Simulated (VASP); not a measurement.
# CdS (F-43m) in VASP: single point with r2SCAN

Aim: the single point of CdS with r2SCAN.

All numbers are computed with VASP 6.6.1; they aren't measurements. Logs are shortened: lines on timing, memory, paths and dates and some standing lists are left out, and cuts for length are marked.

## Step 1: The cell of the first run

It takes space group F-43m (No. 216, cubic). Conventional cell: a = 5.877 Å, b = 5.877 Å, c = 5.877 Å, α = 90.00°, β = 90.00°, γ = 90.00°. Within 3.4 Å of Cd (site symmetry -43m) lie 4 S at 2.54 Å. S (site symmetry -43m) has 4 Cd at 2.54 Å within 3.4 Å.

## Step 2: Single point, r2SCAN

Contents of POSCAR:

```
CdS
1.0
    0.0000000000      2.9387117042      2.9387117042
    2.9387117042      0.0000000000      2.9387117042
    2.9387117042      2.9387117042      0.0000000000
Cd S
1 1
Direct
    0.0000000000      0.0000000000      0.0000000000
    0.7500000000      0.7500000000      0.7500000000
```

Contents of INCAR.step1:

```
PREC = Accurate
ENCUT = 550
ISMEAR = 0
SIGMA = 0.02
LREAL = F
LASPH = T
NELM = 120
NBANDS = 16
GGA = PE
ALGO = Normal
EDIFF = 1E-5
LWAVE = T
LCHARG = F
GGA_COMPAT = F
```

Contents of INCAR.step2:

```
PREC = Accurate
ENCUT = 550
EDIFF = 1E-6
ISMEAR = 0
SIGMA = 0.02
LREAL = F
LASPH = T
NELM = 120
ALGO = Normal
ISIF = 2
LWAVE = F
LCHARG = F
METAGGA = R2SCAN
LMIXTAU = T
NBANDS = 16
ISTART = 1
GGA_COMPAT = F
```

Contents of KPOINTS:

```
Automatic mesh
0
Gamma
  8 8 8
```

Potentials or basis: VASP PAW PBE potentials, release 64 (Cd, S).

Started as:

```sh
$ cat potpaw_PBE.64/Cd/POTCAR potpaw_PBE.64/S/POTCAR > POTCAR
$ cp INCAR.step1 INCAR
$ mpirun -np 1 vasp_std > vasp.out
$ cp INCAR.step2 INCAR
$ mpirun -np 1 vasp_std > vasp.out
```

OUTCAR:

```text
PREC = Accurate
   ENCUT = 550
   EDIFF = 1E-6
   ISMEAR = 0
   LREAL = F
   LASPH = T
   NELM = 120
   ISIF = 2
   METAGGA = R2SCAN
   ISTART = 1

 ion  position               nearest neighbor table
   1  0.000  0.000  0.000-   2 2.54   2 2.54   2 2.54   2 2.54
   2  0.750  0.750  0.750-   1 2.54   1 2.54   1 2.54   1 2.54

  LATTYP: Found a face centered cubic cell.
 ALAT       =     5.8774234084

  Lattice vectors:

 A1 = (   0.0000000000,   2.9387117042,   2.9387117042)
 A2 = (   2.9387117042,   0.0000000000,   2.9387117042)
 A3 = (   2.9387117042,   2.9387117042,   0.0000000000)

Analysis of symmetry for initial positions (statically):
=====================================================================
 Subroutine PRICEL returns:
 Original cell was already a primitive cell.

 Routine SETGRP: Setting up the symmetry group for a
 face centered cubic supercell.

 Subroutine GETGRP returns: Found 24 space group operations
 (whereof 24 operations were pure point group operations)
 out of a pool of 48 trial point group operations.

The static configuration has the point symmetry T_d .

Analysis of symmetry for dynamics (positions and initial velocities):
=====================================================================
 Subroutine PRICEL returns:
 Original cell was already a primitive cell.

 Routine SETGRP: Setting up the symmetry group for a
 face centered cubic supercell.

 Subroutine GETGRP returns: Found 24 space group operations
 (whereof 24 operations were pure point group operations)
 out of a pool of 48 trial point group operations.

The dynamic configuration has the point symmetry T_d .

 Subroutine INISYM returns: Found 24 space group operations
 (whereof 24 operations are pure point group operations),
 and found     1 'primitive' translations

----------------------------------------------------------------------------------------

                                     Primitive cell

  volume of cell :      50.7576

  direct lattice vectors                    reciprocal lattice vectors
     0.000000000  2.938711704  2.938711704    -0.170142583  0.170142583  0.170142583
     2.938711704  0.000000000  2.938711704     0.170142583 -0.170142583  0.170142583
     2.938711704  2.938711704  0.000000000     0.170142583  0.170142583 -0.170142583

  length of vectors
     4.155965948  4.155965948  4.155965948     0.294695598  0.294695598  0.294695598

  position of ions in fractional coordinates (direct lattice)
     0.000000000  0.000000000  0.000000000
     0.750000000  0.750000000  0.750000000

  ion indices of the primitive-cell ions
   primitive index   ion index
                 1           1
                 2           2

----------------------------------------------------------------------------------------

 KPOINTS: Automatic mesh

Automatic generation of k-mesh.
 Grid dimensions read from file:
 generate k-points for:    8    8    8

 Generating k-lattice:

  Cartesian coordinates                     Fractional coordinates (reciprocal lattice)
    -0.021267823  0.021267823  0.021267823     0.125000000  0.000000000  0.000000000
     0.021267823 -0.021267823  0.021267823     0.000000000  0.125000000  0.000000000
     0.021267823  0.021267823 -0.021267823     0.000000000  0.000000000  0.125000000

  Length of vectors
     0.036836950  0.036836950  0.036836950

  Shift w.r.t. Gamma in fractional coordinates (k-lattice)
     0.000000000  0.000000000  0.000000000

 Subroutine IBZKPT returns following result:
 ===========================================

 Found     29 irreducible k-points:

 Following reciprocal coordinates:
            Coordinates               Weight
  0.000000  0.000000  0.000000      1.000000
  0.125000  0.000000  0.000000      8.000000
  0.250000  0.000000  0.000000      8.000000
  0.375000  0.000000  0.000000      8.000000
  0.500000  0.000000  0.000000      4.000000
  0.125000  0.125000  0.000000      6.000000
[... 16 lines left out ...]
  0.500000  0.250000  0.125000     48.000000
 -0.375000  0.250000  0.125000     24.000000
 [... further k-points ...]
   k-points           NKPTS =     29   k-points in BZ     NKDIM =     29   number of bands    NBANDS=     16
   number of dos      NEDOS =    301   number of ions     NIONS =      2
   total plane-waves  NPLWV =  32768
   dimension x,y,z NGX =    32 NGY =   32 NGZ =   32
   dimension x,y,z NGXF=    64 NGYF=   64 NGZF=   64
   ions per type =               1   1
   NGX,Y,Z   is equivalent  to a cutoff of  12.80, 12.80, 12.80 a.u.
   NGXF,Y,Z  is equivalent  to a cutoff of  25.60, 25.60, 25.60 a.u.
 SYSTEM =  unknown system
   PREC   = accura    normal or accurate (medium, high low for compatibility)
   ISTART =      1    job   : 0-new  1-cont  2-samecut
   ICHARG =      0    charge: 1-file 2-atom 10-const
   ISPIN  =      1    spin polarized calculation?
   LNONCOLLINEAR =      F non collinear calculations
   LSORBIT =      F    spin-orbit coupling
   LASPH  =      T    aspherical Exc in radial PAW
   ENCUT  =  550.0 eV  40.42 Ry    6.36 a.u.   7.95  7.95  7.95*2*pi/ulx,y,z
   NELM   =    120;   NELMIN=  2; NELMDL=  0     # of ELM steps
   EDIFF  = 0.1E-05   stopping-criterion for ELM
   LREAL  =      F    real-space projection
   EDIFFG = 0.1E-04   stopping-criterion for IOM
   NSW    =      0    number of steps for IOM
   IBRION =     -1    ionic relax: 0-MD 1-quasi-New 2-CG
   NFREE  =      0    steps in history (QN), initial steepest desc. (CG)
   ISIF   =      2    stress and relaxation
   ISYM   =      2    0-nonsym 1-usesym 2-fastsym
   POTIM  = 0.5000    time-step for ionic-motion
   TEBEG  =    0.0;   TEEND  =   0.0 temperature during run
   PSTRESS=    0.0 pullay stress
   NELECT =      18.0000    total number of electrons
   NUPDOWN=      -1.0000    fix difference up-down
   EMIN   =  10.00;   EMAX   =-10.00  energy-range for DOS
   EFERMI =   0.00;   METHOD = LEGACY
   ISMEAR =     0;   SIGMA  =   0.02  broadening in eV -4-tet -1-fermi 0-gaus
   EFERMI_NEDOS =   21; number of points for ismear=-14 and -15
   IALGO  =     38    algorithm
   IMIX   =      4    mixing-type and parameters
     AMIX     =   0.40;   BMIX     =  1.00
     AMIX_MAG =   1.60;   BMIX_MAG =  1.00
  volume/ion in A,a.u.               =      25.38       171.26
  Fermi-wavevector in a.u.,A,eV,Ry     =   1.158774  2.189765 18.269316  1.342757
  Thomas-Fermi vector in A             =   2.295373
   LORBIT       =      0    0 simple, 1 ext, 2 COOP (PROOUT), +10 PAW based schemes
   METAGGA = R2SCAN    functional components
   LHFCALC =     F    Hartree Fock is set to
   AEXX    =    0.0000 exact exchange contribution
   IVDW    =     0    specifies the selected vdW correction
   LEPSILON=     F    determine dielectric tensor
   LRPA    =     F    only Hartree local field effects (RPA)
 non-spin polarized calculation
 Gauss-broadening in eV      SIGMA  =   0.02
  energy-cutoff  :      550.00
  volume of cell :       50.76
 maximum number of plane-waves:      1524
   NGX = 15   NGY = 15   NGZ = 15

 number of electron      18.0000005 magnetization

 Free energy of the ion-electron system (eV)
  ---------------------------------------------------
  ext. energy  EPLUGINS =         0.00000000
  ---------------------------------------------------
  free energy    TOTEN  =       -29.68589871 eV

  energy without entropy =      -29.68589871  energy(sigma->0) =      -29.68589871

 E-fermi :   0.9508     XC(G=0):  -9.6215

 val. band max:        0.8567332148   @ k =   0.0000   0.0000   0.0000
 cond. band min:       2.3963077100   @ k =   0.0000   0.0000   0.0000
 fundamental gap:      1.5395744952
 Fermi energy:         0.9508079462

 k-point     1 :       0.0000    0.0000    0.0000
  band No.  band energies     occupation
      1     -11.8776      2.00000
      2      -7.0310      2.00000
      3      -7.0310      2.00000
      4      -7.0310      2.00000
      5      -6.5498      2.00000
      6      -6.5498      2.00000
[... 8 lines left out ...]
     15      12.8331      0.00000
     16      12.8331      0.00000

 k-point     2 :       0.1250    0.0000    0.0000
  band No.  band energies     occupation
      1     -11.8181      2.00000
      2      -7.0088      2.00000
      3      -7.0088      2.00000
      4      -6.9739      2.00000
      5      -6.5506      2.00000
      6      -6.5506      2.00000
[... 8 lines left out ...]
     15      12.2033      0.00000
     16      13.2717      0.00000

 k-point     3 :       0.2500    0.0000    0.0000
  band No.  band energies     occupation
      1     -11.6737      2.00000
      2      -6.9602      2.00000
      3      -6.9602      2.00000
      4      -6.7756      2.00000
      5      -6.5453      2.00000
      6      -6.5453      2.00000
[... 8 lines left out ...]
     15      11.9716      0.00000
     16      12.5455      0.00000

 k-point     4 :       0.3750    0.0000    0.0000
  band No.  band energies     occupation
      1     -11.5293      2.00000
      2      -6.9218      2.00000
      3      -6.9218      2.00000
      4      -6.5266      2.00000
      5      -6.5266      2.00000
      6      -6.4260      2.00000
[... 8 lines left out ...]
     15      12.8871      0.00000
     16      12.8871      0.00000

 k-point     5 :       0.5000    0.0000    0.0000
  band No.  band energies     occupation
      1     -11.4699      2.00000
      2      -6.9096      2.00000
      3      -6.9096      2.00000
      4      -6.5140      2.00000
      5      -6.5140      2.00000
      6      -6.1838      2.00000
[... 8 lines left out ...]
     15      13.9870      0.00000
     16      13.9870      0.00000

 k-point     6 :       0.1250    0.1250    0.0000
  band No.  band energies     occupation
      1     -11.7984      2.00000
      2      -6.9873      2.00000
      3      -6.9873      2.00000
      4      -6.9831      2.00000
      5      -6.5646      2.00000
      6      -6.5376      2.00000
[... 8 lines left out ...]
     15      12.9438      0.00000
     16      13.9466      0.00000

 k-point     7 :       0.2500    0.1250    0.0000
  band No.  band energies     occupation
      1     -11.6826      2.00000
      2      -6.9560      2.00000
      3      -6.9353      2.00000
      4      -6.8400      2.00000
      5      -6.5666      2.00000
      6      -6.5257      2.00000
[... 8 lines left out ...]
     15      12.8198      0.00000
     16      13.9834      0.00000

 k-point     8 :       0.3750    0.1250    0.0000
  band No.  band energies     occupation
      1     -11.5389      2.00000
      2      -6.9171      2.00000
      3      -6.8911      2.00000
      4      -6.6206      2.00000
      5      -6.5118      2.00000
      6      -6.4638      2.00000
[... 8 lines left out ...]
     15      13.3898      0.00000
     16      13.4451      0.00000

 k-point     9 :       0.5000    0.1250    0.0000
  band No.  band energies     occupation
      1     -11.4521      2.00000
      2      -6.8965      2.00000
      3      -6.8765      2.00000
      4      -6.5524      2.00000
      5      -6.5107      2.00000
      6      -6.1731      2.00000
[... 8 lines left out ...]
     15      13.7769      0.00000
     16      14.0182      0.00000
[... 172 lines left out ...]
 k-point    19 :       0.5000    0.3750    0.0000
  band No.  band energies     occupation
      1     -11.3629      2.00000
      2      -6.8022      2.00000
      3      -6.7173      2.00000
      4      -6.6909      2.00000
      5      -6.4793      2.00000
      6      -6.1271      2.00000
[... 8 lines left out ...]
     15      14.1515      0.00000
     16      15.1107      0.00000

 k-point    20 :      -0.3750    0.3750    0.0000
  band No.  band energies     occupation
      1     -11.3556      2.00000
      2      -6.8256      2.00000
      3      -6.7425      2.00000
      4      -6.6358      2.00000
      5      -6.5064      2.00000
      6      -5.9957      2.00000
[... 8 lines left out ...]
     15      13.4198      0.00000
     16      15.7244      0.00000

 k-point    21 :       0.5000    0.5000    0.0000
  band No.  band energies     occupation
      1     -11.3438      2.00000
      2      -6.7977      2.00000
      3      -6.6874      2.00000
      4      -6.6873      2.00000
      5      -6.4662      2.00000
      6      -6.1177      2.00000
[... 8 lines left out ...]
     15      13.8094      0.00000
     16      14.9288      0.00000

 k-point    22 :       0.3750    0.2500    0.1250
  band No.  band energies     occupation
      1     -11.5677      2.00000
      2      -6.9074      2.00000
      3      -6.8813      2.00000
      4      -6.7076      2.00000
      5      -6.5408      2.00000
      6      -6.4912      2.00000
[... 8 lines left out ...]
     15      13.4144      0.00000
     16      15.1533      0.00000

 k-point    23 :       0.5000    0.2500    0.1250
  band No.  band energies     occupation
      1     -11.4541      2.00000
      2      -6.8698      2.00000
      3      -6.8462      2.00000
      4      -6.6110      2.00000
      5      -6.5171      2.00000
      6      -6.2649      2.00000
[... 8 lines left out ...]
     15      14.2532      0.00000
     16      14.5262      0.00000

 k-point    24 :      -0.3750    0.2500    0.1250
  band No.  band energies     occupation
      1     -11.4077      2.00000
      2      -6.8634      2.00000
      3      -6.8298      2.00000
      4      -6.5734      2.00000
      5      -6.5240      2.00000
      6      -6.0749      2.00000
[... 8 lines left out ...]
     15      13.6726      0.00000
     16      14.6188      0.00000

 [... further k-points ...]
[... 5 lines left out ...]
  --------------------------------------------------------------------------------------
  -------------------------------------------------------------------------------------
  Total        0.0963812      0.0963812      0.0963812     -0.0000000     -0.0000000      0.0000000
  in kB        3.0422984      3.0422984      3.0422984     -0.0000000     -0.0000000      0.0000000
  external PRESSURE =       3.0422984 kB  Pullay stress =       0.0000000 kB

 VOLUME and BASIS-vectors are now :
 -----------------------------------------------------------------------------
  energy-cutoff  :      550.00
  volume of cell :       50.76
      direct lattice vectors                 reciprocal lattice vectors
     0.000000000  2.938711704  2.938711704    -0.170142583  0.170142583  0.170142583
     2.938711704  0.000000000  2.938711704     0.170142583 -0.170142583  0.170142583
     2.938711704  2.938711704  0.000000000     0.170142583  0.170142583 -0.170142583

 POSITION                                       TOTAL-FORCE (eV/Angst)
 -----------------------------------------------------------------------------------
      0.00000      0.00000      0.00000        -0.000000     -0.000000     -0.000000
      4.40807      4.40807      4.40807         0.000000      0.000000      0.000000
 -----------------------------------------------------------------------------------
    total drift:                               -0.000000     -0.000000     -0.000000

  FREE ENERGIE OF THE ION-ELECTRON SYSTEM (eV)
  ---------------------------------------------------
  free  energy   TOTEN  =       -29.6858987125 eV

  energy  without entropy=      -29.6858987125  energy(sigma->0) =      -29.68589871
```

It took 40 s on 1 thread of Intel Xeon 8481C, shared host; peak memory 0.19 GiB.

Results:

- Free energy: -29.6859 eV
- Pressure: 0.3 GPa
- Band gap on the k mesh: 1.54 eV

Levels at points of the mesh, in eV from the valence-band top:
| k point | band 5 | band 6 | band 7 | band 8 | band 9 | band 10 | band 11 | band 12 | band 13 | band 14 |
| --- | --- | --- | --- | --- | --- | --- | --- | --- | --- | --- |
| (0.00, 0.00, 0.00) | -7.41 | -7.41 | 0.00 | 0.00 | 0.00 | 1.54 | 7.08 | 7.08 | 7.08 | 11.83 |
| (0.50, 0.00, 0.00) | -7.37 | -7.04 | -4.32 | -0.73 | -0.73 | 3.44 | 7.48 | 7.48 | 7.83 | 11.49 |
| (0.50, 0.50, 0.00) | -7.32 | -6.97 | -3.88 | -1.85 | -1.85 | 3.88 | 4.73 | 9.69 | 11.41 | 11.41 |

Caveat: the PAW data sets were made with another functional, which shifts forces and pressure a little.
